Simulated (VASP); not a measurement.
Cs, 1 atom in the cell. Symmetry: Im-3m, No. 229, cubic system. Conventional cell: a = 4.923 Å, b = 4.923 Å, c = 4.923 Å, α = 90.00°, β = 90.00°, γ = 90.00°. Within 5.6 Å of Cs (site symmetry m-3m) lie 14 Cs at 4.26 to 4.92 Å. 

```yaml
Program: VASP 6.6.1
Task: relaxation of cell and atoms
Functional: PBE
Potentials_or_basis: VASP PAW PBE potentials, release 64 (Cs_sv)
Cutoff: 600 eV
k_mesh: 11 × 11 × 11
Occupations: fermi-dirac, width 0.08 eV
Spin: no spin polarisation
Target_pressure: 3.3 GPa
Dipole_correction: no
Further_INCAR_settings: ALGO = Normal; EDIFF = 1e-06; IBRION = 2; EDIFFG = -0.005; NSW = 60; ISIF = 3
```

Potentials or basis: VASP PAW PBE potentials, release 64 (Cs_sv).

Command:

```sh
$ cat potpaw_PBE.64/Cs_sv/POTCAR > POTCAR
$ mpirun -np 1 vasp_std > vasp.out
```

Hardware: 1 thread of Intel(R) Xeon(R) 6975P-C (Granite Rapids), with other jobs on the host.

Estimate the wall time of this run.

Run time: 18 s on 1 thread of Intel(R) Xeon(R) 6975P-C (Granite Rapids), with other jobs on the host, peak memory 0.22 GiB. Counts: scf iterations 21, k points 56, ion steps 3.
